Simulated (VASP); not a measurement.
Input of a VASP 6.6.1 run:

File INCAR:

```
PREC     = Accurate       # precision mode
ENCUT    = 520            # plane-wave cutoff, eV
EDIFF    = 1E-7           # SCF threshold, eV
ISMEAR   = 0              # smearing method
SIGMA    = 0.1            # smearing width, eV
LREAL    = F              # projectors in reciprocal space
LASPH    = T              # aspherical terms in the spheres
NELM     = 150            # most SCF steps
ALGO     = Normal         # electronic algorithm
ISIF     = 2              # what is computed and relaxed
LWAVE    = F              # write WAVECAR
LCHARG   = F              # write CHGCAR
ISPIN    = 2              # spin polarisation
MAGMOM   = 0 0 0 0 0 0 1 1 # initial moments
LORBIT   = 11             # projections on sites
GGA      = PE             # functional
NBANDS   = 28             # bands
```

The input KPOINTS:

```
Automatic mesh
0
Gamma
  6 6 2
```

File POSCAR:

```
Al2BN
1.0
    3.0457448639      0.0000000000      0.0000000000
   -0.6925984581      3.3225874554      0.0000000000
   -0.7130398713     -1.1573042006      8.8420544188
Al B N
4 2 2
Direct
    0.8565824371      0.1862466336      0.8274490212
    0.7720184852      0.4389496481      0.3564723453
    0.3146896801      0.5858568779      0.6088556953
    0.4503364996      0.6694276024      0.0425441422
    0.0416213085      0.1268040144      0.0885872170
    0.8614677614      0.0055286319      0.5294001319
    0.4638575839      0.5865832658      0.8193044096
    0.2394262441      0.4006033258      0.2273870374
```

Potentials or basis: VASP PAW PBE potentials, release 64 (Al, B, N).

Command:

```sh
$ cat potpaw_PBE.64/Al/POTCAR potpaw_PBE.64/B/POTCAR potpaw_PBE.64/N/POTCAR > POTCAR
$ mpirun -np 1 vasp_std > vasp.out
```

Q: Predict the largest force.

A: 0.063 eV/Å.

Q: Predict the band gap on the k mesh.

A: Zero (filled and empty bands overlap).

Q: Predict the pressure.

A: 0.0 GPa.

Q: What does it give for the net moment?

A: 0.00 μB per cell.

Forces in eV/Å, atoms in the order of the input:
```
Al  -0.003 -0.005  0.005
Al   0.004  0.001 -0.013
Al   0.007 -0.006  0.003
Al   0.009  0.014  0.000
B   -0.025 -0.029 -0.043
B   -0.004  0.001 -0.009
N   -0.008  0.015 -0.001
N    0.020  0.008  0.060
```

The PBE single point behind this (8 atoms in its input) took 2.8 min on one MPI rank of Intel Xeon Platinum 8259CL (Skylake/Cascade Lake). The host was shared, so the time is rough.
